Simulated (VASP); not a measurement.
# LiF (F-43m) in VASP: a series of runs

Runs on LiF. Level: r2SCAN+D3(BJ). Tasks: phonons.

All numbers are computed with VASP 6.6.1; they aren't measurements. Logs are shortened: lines on timing, memory, paths and dates and some standing lists are left out, and cuts for length are marked.

## 1. The cell of the first run

Symmetry: F-43m, No. 216, cubic system. The conventional cell has a = 4.189 Å, b = 4.189 Å, c = 4.189 Å, α = 90.00°, β = 90.00°, γ = 90.00°. Li (site symmetry -43m) has 4 F at 1.81 Å within 2.4 Å. Within 2.4 Å of F (site symmetry -43m) lie 4 Li at 1.81 Å.

## 2. Phonons, r2SCAN+D3(BJ)

The input, INCAR:

```
SYSTEM = LiF
PREC     = Accurate       ! precision mode
ENCUT    = 520            ! plane-wave cutoff, eV
EDIFF    = 1E-8           ! SCF threshold, eV
ISMEAR   = 0              ! smearing method
SIGMA    = 0.01           ! smearing width, eV
LREAL    = .False.        ! projectors in reciprocal space
LASPH    = .True.         ! aspherical terms in the spheres
NELM     = 100            ! most SCF steps
ALGO     = Normal         ! electronic algorithm
ISIF     = 2              ! what is computed and relaxed
LWAVE    = .False.        ! write WAVECAR
LCHARG   = .False.        ! write CHGCAR
METAGGA  = R2SCAN         ! meta-GGA
LMIXTAU  = .True.       
IVDW     = 12             ! dispersion correction
VDW_S6   = 1.0          
VDW_S8   = 0.78981345   
VDW_A1   = 0.49484001   
VDW_A2   = 5.73083694   
IBRION   = 6              ! ionic algorithm
NFREE    = 2            
POTIM    = 0.015          ! step
NSW      = 1              ! ionic steps
```

The input, KPOINTS:

```
regular mesh
0
Gamma
  10 10 10
  0 0 0
```

The input, POSCAR:

```
LiF
1.0
    0.0000000000      2.0945000000      2.0945000000
    2.0945000000      0.0000000000      2.0945000000
    2.0945000000      2.0945000000      0.0000000000
Li F
1 1
Direct
    0.0000000000      0.0000000000      0.0000000000
    0.2500000000      0.2500000000      0.2500000000
```

Potentials or basis: VASP PAW PBE potentials, release 64 (Li_sv, F).

The run is started by

```
$ cat potpaw_PBE.64/Li_sv/POTCAR potpaw_PBE.64/F/POTCAR > POTCAR
$ mpirun -np 1 vasp_std > vasp.out
```

OUTCAR:

```text
SYSTEM = LiF
   PREC = Accurate
   ENCUT = 520
   EDIFF = 1E-8
   ISMEAR = 0
   LREAL = .False.
   LASPH = .True.
   NELM = 100
   ISIF = 2
   METAGGA = R2SCAN
   IVDW = 12
   IBRION = 6
   NFREE = 2
   POTIM = 0.015
   NSW = 1
 IVDW          = 12

 ion  position               nearest neighbor table
   1  0.000  0.000  0.000-   2 1.81   2 1.81   2 1.81   2 1.81
   2  0.250  0.250  0.250-   1 1.81   1 1.81   1 1.81   1 1.81

  LATTYP: Found a face centered cubic cell.
 ALAT       =     4.1890000000

  Lattice vectors:

 A1 = (   0.0000000000,   2.0945000000,   2.0945000000)
 A2 = (   2.0945000000,   0.0000000000,   2.0945000000)
 A3 = (   2.0945000000,   2.0945000000,   0.0000000000)

Analysis of symmetry for initial positions (statically):
=====================================================================
 Subroutine PRICEL returns:
 Original cell was already a primitive cell.

 Routine SETGRP: Setting up the symmetry group for a
 face centered cubic supercell.

 Subroutine GETGRP returns: Found 24 space group operations
 (whereof 24 operations were pure point group operations)
 out of a pool of 48 trial point group operations.

The static configuration has the point symmetry T_d .

Analysis of symmetry for dynamics (positions and initial velocities):
=====================================================================
 Subroutine PRICEL returns:
 Original cell was already a primitive cell.

 Routine SETGRP: Setting up the symmetry group for a
 face centered cubic supercell.

 Subroutine GETGRP returns: Found 24 space group operations
 (whereof 24 operations were pure point group operations)
 out of a pool of 48 trial point group operations.

The dynamic configuration has the point symmetry T_d .

 Subroutine INISYM returns: Found 24 space group operations
 (whereof 24 operations are pure point group operations),
 and found     1 'primitive' translations

----------------------------------------------------------------------------------------

                                     Primitive cell

  volume of cell :      18.3769

  direct lattice vectors                    reciprocal lattice vectors
     0.000000000  2.094500000  2.094500000    -0.238720458  0.238720458  0.238720458
     2.094500000  0.000000000  2.094500000     0.238720458 -0.238720458  0.238720458
     2.094500000  2.094500000  0.000000000     0.238720458  0.238720458 -0.238720458

  length of vectors
     2.962070306  2.962070306  2.962070306     0.413475963  0.413475963  0.413475963

  position of ions in fractional coordinates (direct lattice)
     0.000000000  0.000000000  0.000000000
     0.250000000  0.250000000  0.250000000

  ion indices of the primitive-cell ions
   primitive index   ion index
                 1           1
                 2           2

----------------------------------------------------------------------------------------

 KPOINTS: regular mesh

Automatic generation of k-mesh.
 Grid dimensions read from file:
 generate k-points for:   10   10   10

 Generating k-lattice:

  Cartesian coordinates                     Fractional coordinates (reciprocal lattice)
    -0.023872046  0.023872046  0.023872046     0.100000000  0.000000000  0.000000000
     0.023872046 -0.023872046  0.023872046     0.000000000  0.100000000  0.000000000
     0.023872046  0.023872046 -0.023872046     0.000000000  0.000000000  0.100000000

  Length of vectors
     0.041347596  0.041347596  0.041347596

  Shift w.r.t. Gamma in fractional coordinates (k-lattice)
     0.000000000  0.000000000  0.000000000

 Subroutine IBZKPT returns following result:
 ===========================================

 Found     47 irreducible k-points:

 Following reciprocal coordinates:
            Coordinates               Weight
  0.000000  0.000000  0.000000      1.000000
  0.100000  0.000000  0.000000      8.000000
  0.200000  0.000000  0.000000      8.000000
  0.300000  0.000000  0.000000      8.000000
  0.400000  0.000000  0.000000      8.000000
  0.500000  0.000000  0.000000      4.000000
[... 16 lines left out ...]
  0.300000  0.300000  0.000000      6.000000
  0.400000  0.300000  0.000000     24.000000
 [... further k-points ...]
   k-points           NKPTS =     47   k-points in BZ     NKDIM =     47   number of bands    NBANDS=      9
   number of dos      NEDOS =    301   number of ions     NIONS =      2
   total plane-waves  NPLWV =  13824
   dimension x,y,z NGX =    24 NGY =   24 NGZ =   24
   dimension x,y,z NGXF=    48 NGYF=   48 NGZF=   48
   ions per type =               1   1
   NGX,Y,Z   is equivalent  to a cutoff of  13.47, 13.47, 13.47 a.u.
   NGXF,Y,Z  is equivalent  to a cutoff of  26.94, 26.94, 26.94 a.u.
 SYSTEM =  LiF
   PREC   = accura    normal or accurate (medium, high low for compatibility)
   ISTART =      0    job   : 0-new  1-cont  2-samecut
   ICHARG =      2    charge: 1-file 2-atom 10-const
   ISPIN  =      1    spin polarized calculation?
   LNONCOLLINEAR =      F non collinear calculations
   LSORBIT =      F    spin-orbit coupling
   LASPH  =      T    aspherical Exc in radial PAW
   ENCUT  =  520.0 eV  38.22 Ry    6.18 a.u.   5.51  5.51  5.51*2*pi/ulx,y,z
   NELM   =    100;   NELMIN=  2; NELMDL= -5     # of ELM steps
   EDIFF  = 0.1E-07   stopping-criterion for ELM
   LREAL  =      F    real-space projection
   EDIFFG = 0.1E-06   stopping-criterion for IOM
   NSW    =     61    number of steps for IOM
   IBRION =      6    ionic relax: 0-MD 1-quasi-New 2-CG
   NFREE  =      2    steps in history (QN), initial steepest desc. (CG)
   ISIF   =      2    stress and relaxation
   ISYM   =      2    0-nonsym 1-usesym 2-fastsym
   POTIM  = 0.0150    time-step for ionic-motion
   TEBEG  =    0.0;   TEEND  =   0.0 temperature during run
   PSTRESS=    0.0 pullay stress
   NELECT =      10.0000    total number of electrons
   NUPDOWN=      -1.0000    fix difference up-down
   EMIN   =  10.00;   EMAX   =-10.00  energy-range for DOS
   EFERMI =   0.00;   METHOD = LEGACY
   ISMEAR =     0;   SIGMA  =   0.01  broadening in eV -4-tet -1-fermi 0-gaus
   EFERMI_NEDOS =   21; number of points for ismear=-14 and -15
   IALGO  =     38    algorithm
   IMIX   =      4    mixing-type and parameters
     AMIX     =   0.40;   BMIX     =  1.00
     AMIX_MAG =   1.60;   BMIX_MAG =  1.00
  volume/ion in A,a.u.               =       9.19        62.01
  Fermi-wavevector in a.u.,A,eV,Ry     =   1.336548  2.525709 24.304901  1.786360
  Thomas-Fermi vector in A             =   2.465166
   LORBIT       =      0    0 simple, 1 ext, 2 COOP (PROOUT), +10 PAW based schemes
   METAGGA = R2SCAN    functional components
   LHFCALC =     F    Hartree Fock is set to
   AEXX    =    0.0000 exact exchange contribution
   IVDW    =    12    specifies the selected vdW correction
   LEPSILON=     F    determine dielectric tensor
   LRPA    =     F    only Hartree local field effects (RPA)
 finite differences with symmetry
 non-spin polarized calculation
 Gauss-broadening in eV      SIGMA  =   0.01
  energy-cutoff  :      520.00
  volume of cell :       18.38
 maximum number of plane-waves:       531
 NGX is ok and might be reduce to    24

--------------------------------------- Ionic step        1  -------------------------------------------

 number of electron      10.0000013 magnetization

 Free energy of the ion-electron system (eV)
  ---------------------------------------------------
  ext. energy  EPLUGINS =         0.00000000
  ---------------------------------------------------
  free energy    TOTEN  =       -11.78344637 eV

  energy without entropy =      -11.78344637  energy(sigma->0) =      -11.78344637

------------------------ aborting loop because EDIFF is reached ----------------------------------------

 Edisp (eV)   -0.14999

 E8    (eV) :    -0.0420
[... 151 lines left out ...]
--------------------------------------- Ionic step        5  -------------------------------------------

 number of electron      10.0000007 magnetization

 Free energy of the ion-electron system (eV)
  ---------------------------------------------------
  ext. energy  EPLUGINS =         0.00000000
  ---------------------------------------------------
  free energy    TOTEN  =       -11.78288514 eV

  energy without entropy =      -11.78288514  energy(sigma->0) =      -11.78288514

 E-fermi :  -2.6515     XC(G=0):  -9.7408

 val. band max:       -2.8283690376   @ k =   0.0000   0.0000   0.0000
 cond. band min:       6.2829985082   @ k =   0.0000   0.0000   0.0000
 fundamental gap:      9.1113675457
 Fermi energy:        -2.6515240993

 k-point     1 :       0.0000    0.0000    0.0000
  band No.  band energies     occupation
      1     -44.0135      2.00000
      2     -23.4173      2.00000
      3      -2.8627      2.00000
      4      -2.8450      2.00000
      5      -2.8284      2.00000
      6       6.2830      0.00000
      7      18.7954      0.00000
      8      18.8060      0.00000
      9      18.8185      0.00000
[... 265 lines left out ...]
 k-point    24 :       0.4000    0.3000    0.0000
  band No.  band energies     occupation
      1     -43.9554      2.00000
      2     -23.2239      2.00000
      3      -4.2484      2.00000
      4      -3.5406      2.00000
      5      -3.5300      2.00000
      6       8.8272      0.00000
      7      15.3611      0.00000
      8      18.7335      0.00000
      9      18.8661      0.00000

 [... further k-points ...]

------------------------ aborting loop because EDIFF is reached ----------------------------------------

 Edisp (eV)   -0.14999

 E8    (eV) :    -0.0420
[... 25 lines left out ...]
  FREE ENERGIE OF THE ION-ELECTRON SYSTEM (eV)
  ---------------------------------------------------
  free  energy   TOTEN  =       -11.9328751283 eV

  energy  without entropy=      -11.9328751283  energy(sigma->0) =      -11.93287513

 INTERNAL STRAIN TENSORS FROM DISPLACED ATOMS
 ============================================

 INTERNAL STRAIN TENSOR FOR ION    1 for displacements in x,y,z  (eV/Angst):
          X           Y           Z          XY          YZ          ZX
  --------------------------------------------------------------------------------
  x    -0.00000    -0.00000    -0.00000     0.00000     4.29102     0.00000
  y    -0.00000     0.00000    -0.00000     0.00000     0.00000     4.29102
  z    -0.00000    -0.00000    -0.00000     4.29102     0.00000     0.00000

 INTERNAL STRAIN TENSOR FOR ION    2 for displacements in x,y,z  (eV/Angst):
          X           Y           Z          XY          YZ          ZX
  --------------------------------------------------------------------------------
  x    -0.00000     0.00000     0.00000     0.00000    -4.70664     0.00000
  y     0.00000     0.00000     0.00000     0.00000     0.00000    -4.70664
  z     0.00000     0.00000    -0.00000    -4.70664     0.00000     0.00000

 Eigenvectors and eigenvalues of the dynamical matrix
 ----------------------------------------------------

   1 f  =   14.872692 THz    93.447880 2PiTHz  496.099606 cm-1    61.508484 meV
             X         Y         Z           dx          dy          dz
      0.000000  0.000000  0.000000     0.000000    0.829373    0.000000
      1.047250  1.047250  1.047250     0.000000   -0.558695    0.000000
[... 21 lines left out ...]
   6 f/i=    0.698594 THz     4.389396 2PiTHz   23.302588 cm-1     2.889151 meV
             X         Y         Z           dx          dy          dz
      0.000000  0.000000  0.000000     0.000000    0.000000   -0.558695
      1.047250  1.047250  1.047250     0.000000    0.000000   -0.829373

 ELASTIC MODULI CONTR FROM IONIC RELAXATION (kBar)
 Direction    XX          YY          ZZ          XY          YZ          ZX
 --------------------------------------------------------------------------------
 XX          -0.0000     -0.0000     -0.0000      0.0000      0.0000      0.0000
 YY          -0.0000     -0.0000     -0.0000      0.0000      0.0000     -0.0000
 ZZ          -0.0000     -0.0000     -0.0000      0.0000      0.0000      0.0000
 XY           0.0000      0.0000      0.0000   -363.6453     -0.0000     -0.0000
 YZ           0.0000      0.0000      0.0000     -0.0000   -363.6453     -0.0000
 ZX           0.0000     -0.0000      0.0000     -0.0000     -0.0000   -363.6453
 --------------------------------------------------------------------------------
```

It took 5.3 min on 1 thread of Intel Xeon Platinum 8375C at 2.90GHz (Ice Lake), shared host; peak memory 0.19 GiB.

Results:

```yaml
Highest_phonon_frequency_at_Γ_LO-TO_splitting_left_out: 496 cm⁻¹
Most_unstable_mode: 23i cm⁻¹
Dispersion_energy_per_atom: -0.075 eV
```

Phonon frequencies in cm⁻¹ (negative: imaginary):
```tsv
q point	frequencies
(0.000, 0.000, 0.000)	-23 -23 -23 496 496 496
```

Caveat: the cell stands under pressure or tension, which shifts response properties; some modes are imaginary.

(Continued in part 2 of 2.)
